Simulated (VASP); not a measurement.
# LiNbO3 (C2/m) in VASP: notebook

LiNbO3 is run at these levels: PBE+D3(BJ); tasks: single point, relaxation of cell and atoms.

All numbers are computed with VASP 6.6.1; they aren't measurements. Logs are shortened: lines on timing, memory, paths and dates and some standing lists are left out, and cuts for length are marked.

## 1. The cell of the first run

Symmetry: C2/m, No. 12, monoclinic system. The conventional cell has a = 5.024 Å, b = 9.608 Å, c = 4.995 Å, α = 90.00°, β = 103.02°, γ = 90.00°. Within 2.7 Å of Li (site symmetry 2) lie 6 O at 2.07 to 2.36 Å. Nb (site symmetry 2) has 6 O at 1.95 to 2.04 Å within 2.6 Å. O (site symmetry m) has 2 Nb at 1.99 Å and 2 Li at 2.36 Å and 1 O at 2.60 Å within 2.7 Å. O (site symmetry 1) has 2 Nb at 1.95 to 2.04 Å and 2 Li at 2.07 to 2.08 Å and 5 O at 2.53 to 2.85 Å within 2.9 Å.

## 2. Single point, PBE+D3(BJ)

Contents of INCAR:

```
SYSTEM = LiNbO3
PREC     = Accurate       ! precision mode
ENCUT    = 520            ! plane-wave cutoff, eV
EDIFF    = 1E-7           ! SCF threshold, eV
ISMEAR   = 0              ! smearing method
SIGMA    = 0.02           ! smearing width, eV
LREAL    = .FALSE.        ! projectors in reciprocal space
LASPH    = .TRUE.         ! aspherical terms in the spheres
NELM     = 100            ! most SCF steps
ALGO     = Normal         ! electronic algorithm
ISIF     = 2              ! what is computed and relaxed
LWAVE    = .FALSE.        ! write WAVECAR
LCHARG   = .FALSE.        ! write CHGCAR
GGA      = PE             ! functional
IVDW     = 12             ! dispersion correction
NBANDS   = 45             ! bands
```

Contents of KPOINTS:

```
regular mesh
0
G
  6 6 4
  0 0 0
```

Contents of POSCAR:

```
LiNbO3
1.0
    2.5119208035     -4.8041003424      0.0173646843
    2.5119208035      4.8041003424      0.0173646843
   -1.1587832578      0.0000000000      4.8584526006
Li Nb O
2 2 6
Direct
    0.3437377581      0.6562622419      0.5000000000
    0.6562622419      0.3437377581      0.5000000000
    0.1564864641      0.8435135359      0.0000000000
    0.8435135359      0.1564864641      0.0000000000
    0.7937831360      0.7937831360      0.7891979628
    0.2062168640      0.2062168640      0.2108020372
    0.0405372139      0.4492599075      0.7612368208
    0.5507400925      0.9594627861      0.2387631792
    0.9594627861      0.5507400925      0.2387631792
    0.4492599075      0.0405372139      0.7612368208
```

Potentials or basis: VASP PAW PBE potentials, release 64 (Li_sv, Nb_sv, O).

Launch:

```
> cat potpaw_PBE.64/Li_sv/POTCAR potpaw_PBE.64/Nb_sv/POTCAR potpaw_PBE.64/O/POTCAR > POTCAR
> mpirun -np 1 vasp_std > vasp.out
```

OUTCAR:

```text
SYSTEM = LiNbO3
   PREC = Accurate
   ENCUT = 520
   EDIFF = 1E-7
   ISMEAR = 0
   LREAL = .FALSE.
   LASPH = .TRUE.
   NELM = 100
   ISIF = 2
   GGA = PE
   IVDW = 12
 IVDW          = 12

 ion  position               nearest neighbor table
   1  0.344  0.656  0.500-   9 2.07  10 2.07   7 2.08   8 2.08
   2  0.656  0.344  0.500-   7 2.07   8 2.07   9 2.08  10 2.08
   3  0.156  0.844  0.000-   9 1.95  10 1.95   5 1.99   6 1.99   7 2.04   8 2.04   4 3.01
   4  0.844  0.156  0.000-   7 1.95   8 1.95   5 1.99   6 1.99   9 2.04  10 2.04   3 3.01
   5  0.794  0.794  0.789-   3 1.99   4 1.99
   6  0.206  0.206  0.211-   3 1.99   4 1.99
   7  0.041  0.449  0.761-   4 1.95   3 2.04   2 2.07   1 2.08
   8  0.551  0.959  0.239-   4 1.95   3 2.04   2 2.07   1 2.08
   9  0.959  0.551  0.239-   3 1.95   4 2.04   1 2.07   2 2.08
  10  0.449  0.041  0.761-   3 1.95   4 2.04   1 2.07   2 2.08

  LATTYP: Found a base centered monoclinic cell.
 ALAT       =     5.0239616461
 B/A-ratio  =     1.9124749275
 C/A-ratio  =     0.9941818045
 COS(beta)  =    -0.2252714443

  Lattice vectors:

 A1 = (   2.5119208035,  -4.8041003424,   0.0173646843)
 A2 = (   2.5119208035,   4.8041003424,   0.0173646843)
 A3 = (  -1.1587832578,   0.0000000000,   4.8584526006)

Analysis of symmetry for initial positions (statically):
=====================================================================
 Subroutine PRICEL returns:
 Original cell was already a primitive cell.

 Routine SETGRP: Setting up the symmetry group for a
 base centered monoclinic supercell.

 Subroutine GETGRP returns: Found  4 space group operations
 (whereof  4 operations were pure point group operations)
 out of a pool of  4 trial point group operations.

The static configuration has the point symmetry C_2h.

Analysis of symmetry for dynamics (positions and initial velocities):
=====================================================================
 Subroutine PRICEL returns:
 Original cell was already a primitive cell.

 Routine SETGRP: Setting up the symmetry group for a
 base centered monoclinic supercell.

 Subroutine GETGRP returns: Found  4 space group operations
 (whereof  4 operations were pure point group operations)
 out of a pool of  4 trial point group operations.

The dynamic configuration has the point symmetry C_2h.

 Subroutine INISYM returns: Found  4 space group operations
 (whereof  4 operations are pure point group operations),
 and found     1 'primitive' translations

----------------------------------------------------------------------------------------

                                     Primitive cell

  volume of cell :     117.4523

  direct lattice vectors                    reciprocal lattice vectors
     2.511920803 -4.804100342  0.017364684     0.198723209 -0.104077759  0.047397216
     2.511920803  4.804100342  0.017364684     0.198723209  0.104077759  0.047397216
    -1.158783258  0.000000000  4.858452601    -0.001420521  0.000000000  0.205488045

  length of vectors
     5.421201689  5.421201689  4.994731255     0.229280592  0.229280592  0.205492954

  position of ions in fractional coordinates (direct lattice)
     0.343737758  0.656262242  0.500000000
     0.656262242  0.343737758  0.500000000
     0.156486464  0.843513536  1.000000000
     0.843513536  0.156486464  1.000000000
     0.793783136  0.793783136  0.789197963
     0.206216864  0.206216864  0.210802037
     0.040537214  0.449259908  0.761236821
     0.550740092  0.959462786  0.238763179
     0.959462786  0.550740092  0.238763179
     0.449259908  0.040537214  0.761236821

  ion indices of the primitive-cell ions
   primitive index   ion index
                 1           1
                 2           2
                 3           3
                 4           4
                 5           5
                 6           6
                 7           7
                 8           8
                 9           9
                10          10

----------------------------------------------------------------------------------------

 KPOINTS: regular mesh

Automatic generation of k-mesh.
 Grid dimensions read from file:
 generate k-points for:    6    6    4

 Generating k-lattice:

  Cartesian coordinates                     Fractional coordinates (reciprocal lattice)
     0.033120535 -0.017346293  0.007899536     0.166666667 -0.000000000  0.000000000
     0.033120535  0.017346293  0.007899536    -0.000000000  0.166666667  0.000000000
    -0.000355130  0.000000000  0.051372011    -0.000000000 -0.000000000  0.250000000

  Length of vectors
     0.038213432  0.038213432  0.051373239

  Shift w.r.t. Gamma in fractional coordinates (k-lattice)
     0.000000000  0.000000000  0.000000000

 Subroutine IBZKPT returns following result:
 ===========================================

 Found     47 irreducible k-points:

 Following reciprocal coordinates:
            Coordinates               Weight
  0.000000  0.000000  0.000000      1.000000
  0.166667  0.000000 -0.000000      4.000000
  0.333333  0.000000 -0.000000      4.000000
  0.500000  0.000000  0.000000      2.000000
  0.166667  0.166667 -0.000000      2.000000
  0.333333  0.166667 -0.000000      4.000000
[... 16 lines left out ...]
 -0.333333  0.166667  0.250000      4.000000
 -0.166667  0.166667  0.250000      4.000000
 [... further k-points ...]
   k-points           NKPTS =     47   k-points in BZ     NKDIM =     47   number of bands    NBANDS=     45
   number of dos      NEDOS =    301   number of ions     NIONS =     10
   total plane-waves  NPLWV =  64000
   dimension x,y,z NGX =    40 NGY =   40 NGZ =   40
   dimension x,y,z NGXF=    80 NGYF=   80 NGZF=   80
   ions per type =               2   2   6
   NGX,Y,Z   is equivalent  to a cutoff of  12.27, 12.27, 13.31 a.u.
   NGXF,Y,Z  is equivalent  to a cutoff of  24.53, 24.53, 26.63 a.u.
 SYSTEM =  LiNbO3
   PREC   = accura    normal or accurate (medium, high low for compatibility)
   ISTART =      0    job   : 0-new  1-cont  2-samecut
   ICHARG =      2    charge: 1-file 2-atom 10-const
   ISPIN  =      1    spin polarized calculation?
   LNONCOLLINEAR =      F non collinear calculations
   LSORBIT =      F    spin-orbit coupling
   LASPH  =      T    aspherical Exc in radial PAW
   ENCUT  =  520.0 eV  38.22 Ry    6.18 a.u.  10.08 10.08  9.29*2*pi/ulx,y,z
   NELM   =    100;   NELMIN=  2; NELMDL= -5     # of ELM steps
   EDIFF  = 0.1E-06   stopping-criterion for ELM
   LREAL  =      F    real-space projection
   EDIFFG = 0.1E-05   stopping-criterion for IOM
   NSW    =      0    number of steps for IOM
   IBRION =     -1    ionic relax: 0-MD 1-quasi-New 2-CG
   NFREE  =      0    steps in history (QN), initial steepest desc. (CG)
   ISIF   =      2    stress and relaxation
   ISYM   =      2    0-nonsym 1-usesym 2-fastsym
   POTIM  = 0.5000    time-step for ionic-motion
   TEBEG  =    0.0;   TEEND  =   0.0 temperature during run
   PSTRESS=    0.0 pullay stress
   NELECT =      68.0000    total number of electrons
   NUPDOWN=      -1.0000    fix difference up-down
   EMIN   =  10.00;   EMAX   =-10.00  energy-range for DOS
   EFERMI =   0.00;   METHOD = LEGACY
   ISMEAR =     0;   SIGMA  =   0.02  broadening in eV -4-tet -1-fermi 0-gaus
   EFERMI_NEDOS =   21; number of points for ismear=-14 and -15
   IALGO  =     38    algorithm
   IMIX   =      4    mixing-type and parameters
     AMIX     =   0.40;   BMIX     =  1.00
     AMIX_MAG =   1.60;   BMIX_MAG =  1.00
  volume/ion in A,a.u.               =      11.75        79.26
  Fermi-wavevector in a.u.,A,eV,Ry     =   1.364449  2.578435 25.330254  1.861721
  Thomas-Fermi vector in A             =   2.490764
   LORBIT       =      0    0 simple, 1 ext, 2 COOP (PROOUT), +10 PAW based schemes
   GGA     = PE    functional components
   LHFCALC =     F    Hartree Fock is set to
   AEXX    =    0.0000 exact exchange contribution
   IVDW    =    12    specifies the selected vdW correction
   LEPSILON=     F    determine dielectric tensor
   LRPA    =     F    only Hartree local field effects (RPA)
 non-spin polarized calculation
 Gauss-broadening in eV      SIGMA  =   0.02
  energy-cutoff  :      520.00
  volume of cell :      117.45
 maximum number of plane-waves:      3190
   NGX = 21   NGY = 21   NGZ = 19

 number of electron      67.9999983 magnetization

 Free energy of the ion-electron system (eV)
  ---------------------------------------------------
  ext. energy  EPLUGINS =         0.00000000
  ---------------------------------------------------
  free energy    TOTEN  =       -79.56843182 eV

  energy without entropy =      -79.56843182  energy(sigma->0) =      -79.56843182

 E-fermi :   2.8430     XC(G=0): -10.0751

 val. band max:        2.6292071740   @ k =   0.5000   0.3333   0.0000
 cond. band min:       6.0895625389   @ k =   0.5000   0.5000   0.0000
 fundamental gap:      3.4603553648
 Fermi energy:         2.8430192343

 k-point     1 :       0.0000    0.0000    0.0000
  band No.  band energies     occupation
      1     -51.8225      2.00000
      2     -51.7322      2.00000
      3     -40.1141      2.00000
      4     -40.1027      2.00000
      5     -28.3336      2.00000
      6     -28.2028      2.00000
[... 37 lines left out ...]
     44      11.1069      0.00000
     45      11.3914      0.00000

 k-point     2 :       0.1667    0.0000   -0.0000
  band No.  band energies     occupation
      1     -51.8175      2.00000
      2     -51.7372      2.00000
      3     -40.1135      2.00000
      4     -40.1034      2.00000
      5     -28.3304      2.00000
      6     -28.1939      2.00000
[... 1048 lines left out ...]
 k-point    24 :      -0.1667    0.1667    0.2500
  band No.  band energies     occupation
      1     -51.8167      2.00000
      2     -51.7380      2.00000
      3     -40.1135      2.00000
      4     -40.1034      2.00000
      5     -28.2972      2.00000
      6     -28.2191      2.00000
[... 37 lines left out ...]
     44      11.0614      0.00000
     45      11.5846      0.00000

 [... further k-points ...]

------------------------ aborting loop because EDIFF is reached ----------------------------------------

 Edisp (eV)   -2.03437

 E8    (eV) :    -0.8004

  FORCE on cell =-STRESS in cart. coord.  units (eV):
  Direction    XX          YY          ZZ          XY          YZ          ZX
  --------------------------------------------------------------------------------------
  -------------------------------------------------------------------------------------
  Total      -0.16018    -0.17364    -0.17584     0.00000     0.00000     0.00260
  in kB      -2.18507    -2.36859    -2.39868     0.00000     0.00000     0.03546
  external pressure =       -2.32 kB  Pullay stress =        0.00 kB

 VOLUME and BASIS-vectors are now :
 -----------------------------------------------------------------------------
  energy-cutoff  :      520.00
  volume of cell :      117.45
      direct lattice vectors                 reciprocal lattice vectors
     2.511920803 -4.804100342  0.017364684     0.198723209 -0.104077759  0.047397216
     2.511920803  4.804100342  0.017364684     0.198723209  0.104077759  0.047397216
    -1.158783258  0.000000000  4.858452601    -0.001420521  0.000000000  0.205488045

 POSITION                                       TOTAL-FORCE (eV/Angst)
 -----------------------------------------------------------------------------------
      1.93253      1.50140      2.44659         0.000000     -0.000705      0.000000
      1.93253     -1.50140      2.44659         0.000000      0.000705      0.000000
      2.51192      3.30055      0.01736         0.000000      0.005598      0.000000
      2.51192     -3.30055      0.01736         0.000000     -0.005598      0.000000
      3.07333      0.00000      3.86185         0.003806      0.000000      0.008821
      0.79173      0.00000      1.03133        -0.003806      0.000000     -0.008821
      0.34822      1.96354      3.70694         0.008706      0.005217      0.001582
      3.51684      1.96354      1.18624        -0.008706      0.005217     -0.001582
      3.51684     -1.96354      1.18624        -0.008706     -0.005217     -0.001582
      0.34822     -1.96354      3.70694         0.008706     -0.005217      0.001582
 -----------------------------------------------------------------------------------
    total drift:                               -0.000000     -0.000000      0.000000

  FREE ENERGIE OF THE ION-ELECTRON SYSTEM (eV)
  ---------------------------------------------------
  free  energy   TOTEN  =       -81.6028026895 eV

  energy  without entropy=      -81.6028026895  energy(sigma->0) =      -81.60280269
```

It took 2.5 min on 1 thread of Intel Xeon 6975P-C (Granite Rapids), shared host; peak memory 0.36 GiB.

What came out:

* Free energy: -81.6028 eV
* Largest force: 0.010 eV/Å
* Band gap on the k mesh: 3.46 eV (least direct gap 3.48 eV)
* Dispersion energy per atom: -0.203 eV

Forces on the atoms (eV/Å):
```
Li   0.000 -0.001  0.000
Li   0.000  0.001  0.000
Nb   0.000  0.006  0.000
Nb   0.000 -0.006  0.000
O    0.004  0.000  0.009
O   -0.004  0.000 -0.009
O    0.009  0.005  0.002
O   -0.009  0.005 -0.002
O   -0.009 -0.005 -0.002
O    0.009 -0.005  0.002
```

Levels at points of the mesh, in eV from the valence-band top:
| k point | band 30 | band 31 | band 32 | band 33 | band 34 | band 35 | band 36 | band 37 | band 38 | band 39 |
| --- | --- | --- | --- | --- | --- | --- | --- | --- | --- | --- |
| (0.00, 0.00, 0.00) | -0.64 | -0.58 | -0.38 | -0.29 | -0.12 | 3.94 | 3.98 | 4.40 | 4.44 | 4.60 |
| (0.50, 0.00, 0.00) | -0.87 | -0.74 | -0.46 | -0.25 | -0.17 | 3.64 | 3.89 | 4.10 | 4.64 | 4.87 |
| (0.50, 0.50, 0.00) | -0.67 | -0.65 | -0.54 | -0.29 | -0.02 | 3.46 | 3.66 | 4.15 | 4.33 | 4.96 |
| (0.00, 0.00, 0.50) | -0.71 | -0.51 | -0.40 | -0.23 | -0.10 | 3.86 | 4.07 | 4.45 | 4.52 | 4.60 |
| (0.50, 0.00, 0.50) | -0.87 | -0.87 | -0.56 | -0.50 | -0.40 | 3.73 | 3.86 | 3.94 | 4.67 | 4.87 |
| (0.50, 0.50, 0.50) | -0.97 | -0.76 | -0.68 | -0.34 | -0.30 | 3.71 | 3.85 | 4.27 | 4.36 | 4.85 |

Caveat: the cutoff is under 1.25 times the usual one of these potentials, so pressure, stress and relaxed cells hold a basis-set (Pulay) error. A k mesh can miss the band edges.

## 3. Relaxation of cell and atoms, PBE+D3(BJ)

Contents of INCAR:

```
SYSTEM = LiNbO3
PREC = Accurate
ENCUT = 600
EDIFF = 1E-7
ISMEAR = 0
SIGMA = 0.02
LREAL = .FALSE.
LASPH = .TRUE.
NELM = 100
ALGO = Normal
ISIF = 3
LWAVE = .FALSE.
LCHARG = .FALSE.
GGA = PE
IVDW = 12
IBRION = 2
NSW = 90
EDIFFG = -0.02
```

KPOINTS is that of step 2.

Contents of POSCAR:

```
LiNbO3
1.0
    2.5154266644     -4.8013575244      0.0131959275
    2.5154266644      4.8013575244      0.0131959275
   -1.1684875393      0.0000000000      4.8619163328
Li Nb O
2 2 6
Direct
    0.3440996112      0.6559003888      0.5000000000
    0.6559003888      0.3440996112      0.5000000000
    0.1568411171      0.8431588829      0.0000000000
    0.8431588829      0.1568411171      0.0000000000
    0.7934985684      0.7934985684      0.7892067978
    0.2065014316      0.2065014316      0.2107932022
    0.0397295657      0.4489229582      0.7610634926
    0.5510770418      0.9602704343      0.2389365074
    0.9602704343      0.5510770418      0.2389365074
    0.4489229582      0.0397295657      0.7610634926
```

Potentials or basis: VASP PAW PBE potentials, release 64 (Li_sv, Nb_sv, O).

Launch:

```
> cat potpaw_PBE.64/Li_sv/POTCAR potpaw_PBE.64/Nb_sv/POTCAR potpaw_PBE.64/O/POTCAR > POTCAR
> mpirun -np 1 vasp_std > vasp.out
```

Wall time 17 min (1 thread of Intel Xeon 6975P-C (Granite Rapids), shared host); peak memory 0.46 GiB.

Results (log left out):

| Quantity | Value |
| --- | --- |
| Free energy | -81.6187 eV |
| Relaxed volume | 11.68 Å³/atom |
| Relaxed cell | a = 5.416 Å, b = 5.416 Å, c = 4.978 Å, α = 96.03°, β = 96.03°, γ = 124.82° |
| Space group after relaxing (to 0.1 Å) | C2/m (No. 12) |
| Energy gained by relaxing | 0.2 meV/atom |
| Ionic steps | 9 |
| Pressure after relaxing | 0.0 GPa |
| Largest force after relaxing | 0.013 eV/Å |
| Band gap on the k mesh | 3.44 eV (least direct gap 3.46 eV) |
| Dispersion energy per atom | -0.205 eV |

Forces in eV/Å, atoms in the order of the input:
```
Li   0.000 -0.011  0.000
Li   0.000  0.011  0.000
Nb   0.000 -0.010  0.000
Nb   0.000  0.010  0.000
O   -0.005  0.000 -0.006
O    0.005  0.000  0.006
O    0.006 -0.006  0.010
O   -0.006 -0.006 -0.010
O   -0.006  0.006 -0.010
O    0.006  0.006  0.010
```

The path:
```
step  energy change (eV)  largest force (eV/Å)  pressure (GPa)  volume (Å³)
   1              0.0000                0.0460           -0.65       117.59
   2              0.0003                0.1266            0.76       116.78
   3             -0.0009                0.0449           -0.01       117.22
   4             -0.0013                0.0246           -0.02       117.08
   5             -0.0014                0.0266           -0.04       116.94
   6             -0.0014                0.0240           -0.03       116.97
   7             -0.0017                0.0229            0.01       116.85
   8             -0.0017                0.0411            0.02       116.81
   9             -0.0018                0.0131            0.01       116.75
```

Final structure:
```xyz
10
Lattice="2.5082 -4.8001 0.0158 2.5082 4.8001 0.0158 -1.1600 0.0000 4.8414" Properties=species:S:1:pos:R:3 pbc="T T T"
Li    1.9282    1.4962    2.4365
Li    1.9282   -1.4962    2.4365
Nb    1.3482    3.2982    4.8572
Nb    1.3482   -3.2982    4.8572
O     3.0620    0.0000    3.8432
O     0.7944    0.0000    1.0299
O     0.3466    1.9602    3.6901
O     3.5098    1.9602    1.1830
O     3.5098   -1.9602    1.1830
O     0.3466   -1.9602    3.6901
```

Levels at points of the mesh, in eV from the valence-band top:
| k point | band 30 | band 31 | band 32 | band 33 | band 34 | band 35 | band 36 | band 37 | band 38 | band 39 |
| --- | --- | --- | --- | --- | --- | --- | --- | --- | --- | --- |
| (0.00, 0.00, 0.00) | -0.66 | -0.60 | -0.40 | -0.29 | -0.12 | 3.93 | 3.97 | 4.40 | 4.44 | 4.60 |
| (0.50, 0.00, 0.00) | -0.88 | -0.76 | -0.47 | -0.27 | -0.18 | 3.64 | 3.88 | 4.10 | 4.64 | 4.86 |
| (0.50, 0.50, 0.00) | -0.68 | -0.67 | -0.56 | -0.30 | -0.02 | 3.44 | 3.66 | 4.14 | 4.34 | 4.96 |
| (0.00, 0.00, 0.50) | -0.73 | -0.53 | -0.41 | -0.24 | -0.11 | 3.86 | 4.06 | 4.46 | 4.52 | 4.60 |
| (0.50, 0.00, 0.50) | -0.89 | -0.88 | -0.57 | -0.51 | -0.41 | 3.73 | 3.84 | 3.94 | 4.67 | 4.86 |
| (0.50, 0.50, 0.50) | -0.98 | -0.77 | -0.70 | -0.35 | -0.31 | 3.71 | 3.84 | 4.26 | 4.36 | 4.84 |

Caveat: the cutoff is under 1.25 times the usual one of these potentials, so pressure, stress and relaxed cells hold a basis-set (Pulay) error. A k mesh can miss the band edges.
